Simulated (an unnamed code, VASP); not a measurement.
Two plane-wave programs on ZrB

The input POSCAR:

```
ZrB
1.0
    0.0023569100      2.4521201991      2.4915877056
    2.4574163979      0.0050932331      2.4888513825
    2.4647620448      2.4567295228     -0.0022524138
Zr B
1 1
Direct
    0.4239591159      0.4896985188      0.5293003416
    0.0760408841      0.0103014812     -0.0293003416
```

File INCAR.step1:

```
PREC     = Accurate       # precision mode
ENCUT    = 520            # plane-wave cutoff, eV
ISMEAR   = 0              # smearing method
SIGMA    = 0.05           # smearing width, eV
LREAL    = F              # projectors in reciprocal space
LASPH    = T              # aspherical terms in the spheres
NELM     = 100            # most SCF steps
NBANDS   = 14             # bands
GGA      = PE             # functional
ALGO     = Normal         # electronic algorithm
EDIFF    = 1E-4           # SCF threshold, eV
LWAVE    = T              # write WAVECAR
LCHARG   = F              # write CHGCAR
```

INCAR.step2

```
PREC     = Accurate       # precision mode
ENCUT    = 520            # plane-wave cutoff, eV
EDIFF    = 1E-6           # SCF threshold, eV
ISMEAR   = 0              # smearing method
SIGMA    = 0.05           # smearing width, eV
LREAL    = F              # projectors in reciprocal space
LASPH    = T              # aspherical terms in the spheres
NELM     = 100            # most SCF steps
ALGO     = Normal         # electronic algorithm
ISIF     = 2              # what is computed and relaxed
LWAVE    = F              # write WAVECAR
LCHARG   = T              # write CHGCAR
METAGGA  = R2SCAN         # meta-GGA
LMIXTAU  = T            
LELF     = T              # ELF
LVHAR    = T            
NBANDS   = 14             # bands
ISTART   = 1
```

File KPOINTS:

```
Automatic mesh
0
Gamma
  12 12 12
```

Input for the unnamed code:

```yaml
crystal:
  lattice:
    - [0.00235691, 2.4521201991, 2.4915877056]
    - [2.4574163979, 0.0050932331, 2.4888513825]
    - [2.4647620448, 2.4567295228, -0.0022524138]
  atoms:
    - { symbol: Zr, position: [0.4239591159, 0.4896985188, 0.5293003416] }
    - { symbol: B, position: [0.0760408841, 0.0103014812, -0.0293003416] }
basis:
  ecutwfc: 500
  ecutrho_ratio: 4
kpoints:
  mp_grid: { grid: [12, 12, 12] }
hamiltonian:
  xc: r2scan
scf:
  occupations: { method: gaussian, width: 0.05 }
output:
  forces: true
  stress: true
  eigenvalues: true
```

Change from the starting cell: all atoms moved at random (sigma 0.15 Å), cell strained at random (1 %).

Alike in both runs: task single point; functional r2SCAN; k mesh 12 × 12 × 12; occupations gaussian, width 0.05 eV; no spin polarisation.

|  | VASP | unnamed code |
| --- | --- | --- |
| version | VASP 6.6.1 | unnamed code |
| potentials or method | VASP PAW PBE potentials, release 64 (Zr_sv, B), cutoff 520 eV | scalar-relativistic, plane waves, PAW |
| valence electrons in the cell | 15 | 15 |

```tsv
	VASP	unnamed code	unnamed code less VASP
gap on the k mesh at the Fermi level (eV)	none	none	-
pressure (GPa)	8.1	8.0	-0.12
traceless stress, the component that is largest in VASP (GPa)	12.62	12.45	-0.168
rms of the force components (eV/Å)	2.263	2.250	-0.0131
```

VASP's potentials were made for PBE, not for r2SCAN. Atom by atom the forces differ by 0.013 eV/Å (rms over components). A gap of «none» marks a metal or a gap that the smearing closes.

How long it took:

|  | unnamed code | VASP |
| --- | --- | --- |
| wall time | 34 s | not given |
| run on | 2 threads | 1 core |
| processor | Arm Neoverse V2 | Intel Xeon 6975P-C (Granite Rapids) |
| launch command | `dft run input.yaml --threads 2 --pin off --max-ram 2662MiB --backend cpu --events-out ev --progress --plain --runs-dir out` | `mpirun -np 1 vasp_std > vasp.out` |

Each run was timed once on a host shared with other jobs, which can slow it. A run may also have computed things that aren't shown. The unnamed code was a development build.
